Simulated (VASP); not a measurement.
# VOsC4N4 (P-43m) in VASP: relaxation of cell and atoms with PBE

Aim: the relaxation of cell and atoms of VOsC4N4 with PBE.

Program: VASP 6.6.1. These are calculated values, not measurements. Logs are shortened: lines on timing, memory, paths and dates and some standing lists are left out, and cuts for length are marked.

## Step 1: The cell of the first run

Symmetry: P-43m, No. 215, cubic system. Conventional cell: a = 5.801 Å, b = 5.801 Å, c = 5.801 Å, α = 90.00°, β = 90.00°, γ = 90.00°. Within 2.6 Å of V (site symmetry -43m) lie 4 C at 1.93 Å. Os (site symmetry -43m) has 4 N at 1.89 Å within 2.5 Å. C (site symmetry 3m) has 1 N at 1.20 Å within 1.6 Å. N (site symmetry 3m) has 1 C at 1.20 Å within 1.6 Å.

## Step 2: Relaxation of cell and atoms, PBE

INCAR reads:

```
PREC = Accurate
ENCUT = 600
EDIFF = 1E-6
ISMEAR = 0
SIGMA = 0.1
LREAL = F
LASPH = T
NELM = 80
ALGO = Normal
ISIF = 3
LWAVE = F
LCHARG = F
GGA = PE
IBRION = 2
NSW = 100
EDIFFG = -0.01
```

KPOINTS reads:

```
Automatic mesh
0
Gamma
  8 8 8
```

POSCAR reads:

```
VOsC4N4
1.0
    5.8013551234      0.0000000000      0.0000000000
    0.0000000000      5.8013551234      0.0000000000
    0.0000000000      0.0000000000      5.8013551234
V Os C N
1 1 4 4
Direct
    0.0000000000      0.0000000000      0.0000000000
    0.5000000000      0.5000000000      0.5000000000
    0.1923316942      0.1923316942      0.1923316942
    0.1923316942      0.8076683058      0.8076683058
    0.8076683058      0.1923316942      0.8076683058
    0.8076683058      0.8076683058      0.1923316942
    0.3122294232      0.3122294232      0.3122294232
    0.3122294232      0.6877705768      0.6877705768
    0.6877705768      0.3122294232      0.6877705768
    0.6877705768      0.6877705768      0.3122294232
```

Potentials or basis: VASP PAW PBE potentials, release 64 (V_sv, Os, C, N).

Launch:

```sh
> cat potpaw_PBE.64/V_sv/POTCAR potpaw_PBE.64/Os/POTCAR potpaw_PBE.64/C/POTCAR potpaw_PBE.64/N/POTCAR > POTCAR
> mpirun -np 1 vasp_std > vasp.out
```

OUTCAR:

```text
PREC = Accurate
   ENCUT = 600
   EDIFF = 1E-6
   ISMEAR = 0
   LREAL = F
   LASPH = T
   NELM = 80
   ISIF = 3
   GGA = PE
   IBRION = 2
   NSW = 100
   EDIFFG = -0.01

 ion  position               nearest neighbor table
   1  0.000  0.000  0.000-   3 1.93   4 1.93   5 1.93   6 1.93
   2  0.500  0.500  0.500-   7 1.89   8 1.89   9 1.89  10 1.89
   3  0.192  0.192  0.192-   7 1.20   1 1.93
   4  0.192  0.808  0.808-   8 1.20   1 1.93
   5  0.808  0.192  0.808-   9 1.20   1 1.93
   6  0.808  0.808  0.192-  10 1.20   1 1.93
   7  0.312  0.312  0.312-   3 1.20   2 1.89
   8  0.312  0.688  0.688-   4 1.20   2 1.89
   9  0.688  0.312  0.688-   5 1.20   2 1.89
  10  0.688  0.688  0.312-   6 1.20   2 1.89

  LATTYP: Found a simple cubic cell.
 ALAT       =     5.8013551234

  Lattice vectors:

 A1 = (   5.8013551234,   0.0000000000,   0.0000000000)
 A2 = (   0.0000000000,   5.8013551234,   0.0000000000)
 A3 = (   0.0000000000,   0.0000000000,   5.8013551234)

Analysis of symmetry for initial positions (statically):
=====================================================================
 Subroutine PRICEL returns:
 Original cell was already a primitive cell.

 Routine SETGRP: Setting up the symmetry group for a
 simple cubic supercell.

 Subroutine GETGRP returns: Found 24 space group operations
 (whereof 24 operations were pure point group operations)
 out of a pool of 48 trial point group operations.

The static configuration has the point symmetry T_d .

Analysis of symmetry for dynamics (positions and initial velocities):
=====================================================================
 Subroutine PRICEL returns:
 Original cell was already a primitive cell.

 Routine SETGRP: Setting up the symmetry group for a
 simple cubic supercell.

 Subroutine GETGRP returns: Found 24 space group operations
 (whereof 24 operations were pure point group operations)
 out of a pool of 48 trial point group operations.

The dynamic configuration has the point symmetry T_d .

 Subroutine INISYM returns: Found 24 space group operations
 (whereof 24 operations are pure point group operations),
 and found     1 'primitive' translations

----------------------------------------------------------------------------------------

                                     Primitive cell

  volume of cell :     195.2488

  direct lattice vectors                    reciprocal lattice vectors
     5.801355123  0.000000000  0.000000000     0.172373519  0.000000000  0.000000000
     0.000000000  5.801355123  0.000000000     0.000000000  0.172373519  0.000000000
     0.000000000  0.000000000  5.801355123     0.000000000  0.000000000  0.172373519

  length of vectors
     5.801355123  5.801355123  5.801355123     0.172373519  0.172373519  0.172373519

  position of ions in fractional coordinates (direct lattice)
     0.000000000  0.000000000  0.000000000
     0.500000000  0.500000000  0.500000000
     0.192331694  0.192331694  0.192331694
     0.192331694  0.807668306  0.807668306
     0.807668306  0.192331694  0.807668306
     0.807668306  0.807668306  0.192331694
     0.312229423  0.312229423  0.312229423
     0.312229423  0.687770577  0.687770577
     0.687770577  0.312229423  0.687770577
     0.687770577  0.687770577  0.312229423

  ion indices of the primitive-cell ions
   primitive index   ion index
                 1           1
                 2           2
                 3           3
                 4           4
                 5           5
                 6           6
                 7           7
                 8           8
                 9           9
                10          10

----------------------------------------------------------------------------------------

 KPOINTS: Automatic mesh

Automatic generation of k-mesh.
 Grid dimensions read from file:
 generate k-points for:    8    8    8

 Generating k-lattice:

  Cartesian coordinates                     Fractional coordinates (reciprocal lattice)
     0.021546690  0.000000000  0.000000000     0.125000000  0.000000000  0.000000000
     0.000000000  0.021546690  0.000000000     0.000000000  0.125000000  0.000000000
     0.000000000  0.000000000  0.021546690     0.000000000  0.000000000  0.125000000

  Length of vectors
     0.021546690  0.021546690  0.021546690

  Shift w.r.t. Gamma in fractional coordinates (k-lattice)
     0.000000000  0.000000000  0.000000000

 Subroutine IBZKPT returns following result:
 ===========================================

 Found     35 irreducible k-points:

 Following reciprocal coordinates:
            Coordinates               Weight
  0.000000  0.000000  0.000000      1.000000
  0.125000  0.000000  0.000000      6.000000
  0.250000  0.000000  0.000000      6.000000
  0.375000  0.000000  0.000000      6.000000
  0.500000  0.000000  0.000000      3.000000
  0.125000  0.125000  0.000000     12.000000
[... 16 lines left out ...]
  0.375000  0.375000  0.125000     24.000000
  0.500000  0.375000  0.125000     24.000000
 [... further k-points ...]
   k-points           NKPTS =     35   k-points in BZ     NKDIM =     35   number of bands    NBANDS=     34
   number of dos      NEDOS =    301   number of ions     NIONS =     10
   total plane-waves  NPLWV = 110592
   dimension x,y,z NGX =    48 NGY =   48 NGZ =   48
   dimension x,y,z NGXF=    96 NGYF=   96 NGZF=   96
   ions per type =               1   1   4   4
   NGX,Y,Z   is equivalent  to a cutoff of  13.76, 13.76, 13.76 a.u.
   NGXF,Y,Z  is equivalent  to a cutoff of  27.51, 27.51, 27.51 a.u.
 SYSTEM =  unknown system
   PREC   = accura    normal or accurate (medium, high low for compatibility)
   ISTART =      0    job   : 0-new  1-cont  2-samecut
   ICHARG =      2    charge: 1-file 2-atom 10-const
   ISPIN  =      1    spin polarized calculation?
   LNONCOLLINEAR =      F non collinear calculations
   LSORBIT =      F    spin-orbit coupling
   LASPH  =      T    aspherical Exc in radial PAW
   ENCUT  =  600.0 eV  44.10 Ry    6.64 a.u.  11.59 11.59 11.59*2*pi/ulx,y,z
   NELM   =     80;   NELMIN=  2; NELMDL= -5     # of ELM steps
   EDIFF  = 0.1E-05   stopping-criterion for ELM
   LREAL  =      F    real-space projection
   EDIFFG = -.1E-01   stopping-criterion for IOM
   NSW    =    100    number of steps for IOM
   IBRION =      2    ionic relax: 0-MD 1-quasi-New 2-CG
   NFREE  =      1    steps in history (QN), initial steepest desc. (CG)
   ISIF   =      3    stress and relaxation
   ISYM   =      2    0-nonsym 1-usesym 2-fastsym
   POTIM  = 0.5000    time-step for ionic-motion
   TEBEG  =    0.0;   TEEND  =   0.0 temperature during run
   PSTRESS=    0.0 pullay stress
   NELECT =      57.0000    total number of electrons
   NUPDOWN=      -1.0000    fix difference up-down
   EMIN   =  10.00;   EMAX   =-10.00  energy-range for DOS
   EFERMI =   0.00;   METHOD = LEGACY
   ISMEAR =     0;   SIGMA  =   0.10  broadening in eV -4-tet -1-fermi 0-gaus
   EFERMI_NEDOS =   21; number of points for ismear=-14 and -15
   IALGO  =     38    algorithm
   IMIX   =      4    mixing-type and parameters
     AMIX     =   0.40;   BMIX     =  1.00
     AMIX_MAG =   1.60;   BMIX_MAG =  1.00
  volume/ion in A,a.u.               =      19.52       131.76
  Fermi-wavevector in a.u.,A,eV,Ry     =   1.086018  2.052276 16.047187  1.179435
  Thomas-Fermi vector in A             =   2.222145
   LORBIT       =      0    0 simple, 1 ext, 2 COOP (PROOUT), +10 PAW based schemes
   GGA     = PE    functional components
   LHFCALC =     F    Hartree Fock is set to
   AEXX    =    0.0000 exact exchange contribution
   IVDW    =     0    specifies the selected vdW correction
   LEPSILON=     F    determine dielectric tensor
   LRPA    =     F    only Hartree local field effects (RPA)
 conjugate gradient relaxation of ions
 non-spin polarized calculation
 Gauss-broadening in eV      SIGMA  =   0.10
  energy-cutoff  :      600.00
  volume of cell :      195.25
 maximum number of plane-waves:      6619
 NGX is ok and might be reduce to    48
   NGX = 23   NGY = 23   NGZ = 23

--------------------------------------- Ionic step        1  -------------------------------------------

 number of electron      56.9999995 magnetization

 Free energy of the ion-electron system (eV)
  ---------------------------------------------------
  ext. energy  EPLUGINS =         0.00000000
  ---------------------------------------------------
  free energy    TOTEN  =       -83.98032696 eV

  energy without entropy =      -83.95360304  energy(sigma->0) =      -83.96696500

------------------------ aborting loop because EDIFF is reached ----------------------------------------

  FORCE on cell =-STRESS in cart. coord.  units (eV):
  Direction    XX          YY          ZZ          XY          YZ          ZX
  --------------------------------------------------------------------------------------
  -------------------------------------------------------------------------------------
  Total        0.4228172      0.4228172      0.4228172      0.0000000      0.0000000      0.0000000
  in kB        3.4695638      3.4695638      3.4695638      0.0000000      0.0000000      0.0000000
  external PRESSURE =       3.4695638 kB  Pullay stress =       0.0000000 kB
[... 293 lines left out ...]
  energy  without entropy=      -83.9557373901  energy(sigma->0) =      -83.96919598

--------------------------------------- Ionic step        8  -------------------------------------------

 number of electron      56.9999996 magnetization

 Free energy of the ion-electron system (eV)
  ---------------------------------------------------
  ext. energy  EPLUGINS =         0.00000000
  ---------------------------------------------------
  free energy    TOTEN  =       -83.98267468 eV

  energy without entropy =      -83.95577955  energy(sigma->0) =      -83.96922712

 E-fermi :   0.2732     XC(G=0):  -7.6388

 val. band max:        0.2626377010   @ k =   0.2500   0.2500   0.0000
 cond. band min:       0.2759323725   @ k =   0.5000   0.5000   0.3750
 fundamental gap:      0.0132946716
 Fermi energy:         0.2731789385

 k-point     1 :       0.0000    0.0000    0.0000
  band No.  band energies     occupation
      1     -63.9682      2.00000
      2     -37.8476      2.00000
      3     -37.8476      2.00000
      4     -37.8476      2.00000
      5     -18.3087      2.00000
      6     -18.1077      2.00000
[... 877 lines left out ...]
     33       1.8002      0.00000
     34       2.0489      0.00000

 [... further k-points ...]
[... 5 lines left out ...]
  --------------------------------------------------------------------------------------
  -------------------------------------------------------------------------------------
  Total        0.0008647      0.0008647      0.0008647      0.0000000      0.0000000      0.0000000
  in kB        0.0070767      0.0070767      0.0070767      0.0000000      0.0000000      0.0000000
  external PRESSURE =       0.0070767 kB  Pullay stress =       0.0000000 kB
[... 25 lines left out ...]
  FREE ENERGIE OF THE ION-ELECTRON SYSTEM (eV)
  ---------------------------------------------------
  free  energy   TOTEN  =       -83.9826746844 eV

  energy  without entropy=      -83.9557795468  energy(sigma->0) =      -83.96922712

 reached required accuracy - stopping structural energy minimisation
```

It took 13 min on 1 thread of Intel Xeon 6975P-C (Granite Rapids), shared host; peak memory 0.55 GiB.

Results:

```
Free energy                           : -83.9827 eV
Relaxed volume                        : 19.58 Å³/atom
Relaxed cell                          : a = 5.807 Å, b = 5.807 Å, c = 5.807 Å, α = 90.00°, β = 90.00°, γ = 90.00°
Space group after relaxing (to 0.1 Å) : P-43m (No. 215)
Energy gained by relaxing             : 0.2 meV/atom
Ionic steps                           : 8
Pressure after relaxing               : 0.0 GPa
Largest force after relaxing          : 0.009 eV/Å
Band gap on the k mesh                : zero (an odd number of electrons rules out a gap without spin polarisation)
```

Forces on the atoms (eV/Å):
```
V    0.000  0.000  0.000
Os   0.000  0.000  0.000
C   -0.005 -0.005 -0.005
C   -0.005  0.005  0.005
C    0.005 -0.005  0.005
C    0.005  0.005 -0.005
N    0.003  0.003  0.003
N    0.003 -0.003 -0.003
N   -0.003  0.003 -0.003
N   -0.003 -0.003  0.003
```

The path:
```
step  energy change (eV)  largest force (eV/Å)  pressure (GPa)  volume (Å³)
   1              0.0000                0.1340            0.35       195.25
   2              0.0014                0.3734           -0.67       196.45
   3             -0.0015                0.1800           -0.09       195.75
   4             -0.0014                0.1906           -0.03       196.13
   5             -0.0023                0.0191           -0.05       195.93
   6             -0.0023                0.0187           -0.08       195.94
   7             -0.0023                0.0147           -0.02       195.85
   8             -0.0023                0.0095            0.00       195.77
```

Final structure:
```
V Os C N
1.0
     5.80655    0.00000    0.00000
     0.00000    5.80655    0.00000
     0.00000    0.00000    5.80655
V Os C N
1 1 4 4
Direct
  0.00000 0.00000 0.00000
  0.50000 0.50000 0.50000
  0.19194 0.19194 0.19194
  0.19194 0.80806 0.80806
  0.80806 0.19194 0.80806
  0.80806 0.80806 0.19194
  0.31178 0.31178 0.31178
  0.31178 0.68822 0.68822
  0.68822 0.31178 0.68822
  0.68822 0.68822 0.31178
```

Caveat: spin-orbit coupling is left out, which moves the levels of the heavy elements; the run has no spin polarisation. With open d or f shells a metallic result of PBE can be an artefact of self-interaction; +U or a hybrid may open a gap.
